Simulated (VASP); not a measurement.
Input of a VASP 6.6.1 run:

The input INCAR:

```
SYSTEM = PtSe2
  PREC = Accurate
  ENCUT = 520
  EDIFF = 1E-7
  ISMEAR = 0
  SIGMA = 0.02
  LREAL = .FALSE.
  LASPH = .TRUE.
  NELM = 80
  ALGO = Normal
  ISIF = 2
  LWAVE = .FALSE.
  LCHARG = .FALSE.
  LDIPOL = .TRUE.
  IDIPOL = 3
  DIPOL = 0.5 0.5 0.500
  GGA = PE
  IVDW = 12
  NBANDS = 31
```

Contents of KPOINTS:

```
Automatic mesh
0
G
  12 12 1
  0 0 0
```

The input POSCAR:

```
PtSe2
1.0
    3.7068661496      0.0000000000      0.0000000000
   -1.8534330748      3.2102402540      0.0000000000
    0.0000000000      0.0000000000     43.1977133350
Se Pt
4 2
Direct
    0.6666666667      0.3333333333      0.4078499469
    0.3333333333      0.6666666667      0.4690221555
    0.6666666667      0.3333333333      0.5308730790
    0.0000000000      0.0000000000      0.5921801041
    0.0000000000      0.0000000000      0.4386469606
    0.3333333333      0.6666666667      0.5614277538
```

Potentials or basis: VASP PAW PBE potentials, release 64 (Se, Pt).

The run is started by

```console
$ cat potpaw_PBE.64/Se/POTCAR potpaw_PBE.64/Pt/POTCAR > POTCAR
$ mpirun -np 1 vasp_std > vasp.out
```

Problem. Predict the band gap on the k mesh.

Solution. 0.49 eV (least direct gap 1.12 eV).

Problem. Estimate the largest force.

Solution. 0.010 eV/Å.

Problem. What does it give for the dispersion energy per atom?

Solution. -0.374 eV.

Forces on the atoms (eV/Å):
```
Se   0.000  0.000  0.008
Se   0.000  0.000  0.005
Se   0.000  0.000 -0.005
Se   0.000  0.000 -0.004
Pt   0.000  0.000 -0.010
Pt   0.000  0.000  0.006
```

Caveat: spin-orbit coupling is left out, which moves the levels of the heavy elements.

Timing: the PBE+D3(BJ) single point behind this (6 atoms in its input) took 28 min on one MPI rank of Intel Xeon 8259CL. The host was shared with other jobs, which can slow a run.
